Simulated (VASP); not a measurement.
Set up this calculation in VASP 6.6.1, as the native input.

```
Task                   : relaxation of cell and atoms
Functional             : BLYP
Potentials or basis    : VASP PAW PBE potentials, release 64 (Co)
Cutoff                 : 600 eV
k mesh                 : 16 × 16 × 16
Occupations            : fermi-dirac, width 0.1 eV
Spin                   : no spin polarisation
Dipole correction      : no
Further INCAR settings : ALGO = Normal; EDIFF = 1e-06; IBRION = 2; EDIFFG = -0.01; NSW = 80; ISIF = 3
```

The structure of Co lies in POSCAR:

```
Co
1.0
   -1.4041371717      1.4041371717      1.4041371717
    1.4041371717     -1.4041371717      1.4041371717
    1.4041371717      1.4041371717     -1.4041371717
Co
1
Direct
    0.0000000000      0.0000000000      0.0000000000
```

One way to write it, as run:

INCAR

```
PREC = Accurate
ENCUT = 600
EDIFF = 1E-6
ISMEAR = -1
SIGMA = 0.1
LREAL = False
LASPH = True
NELM = 100
ALGO = Normal
ISIF = 3
LWAVE = False
LCHARG = False
GGA = B5
ALDAX = 1.0
AGGAX = 1.0
AGGAC = 1.0
ALDAC = 0.0
IBRION = 2
NSW = 80
EDIFFG = -0.01
```

KPOINTS

```
regular mesh
0
Gamma
  16 16 16
```

Potentials or basis: VASP PAW PBE potentials, release 64 (Co).

Run with:

```bash
$ cat potpaw_PBE.64/Co/POTCAR > POTCAR
$ mpirun -np 1 vasp_std > vasp.out
```

Results of the run:

| Item | Value |
| --- | --- |
| Relaxed volume | 11.05 Å³/atom |
| Relaxed cell | a = 2.430 Å, b = 2.430 Å, c = 2.430 Å, α = 109.47°, β = 109.47°, γ = 109.47° |
| Space group after relaxing (to 0.05 Å) | Im-3m (No. 229) |
| Energy gained by relaxing | 0.0 meV/atom |
| Ionic steps | 3 |
| Pressure after relaxing | 0.0 GPa |

Caveat: the PAW data sets were made with another functional, which shifts forces and pressure a little; the run has no spin polarisation.

It took 28 s on 1 thread of Intel Xeon 6975P-C (shared host), peak memory 0.14 GiB.
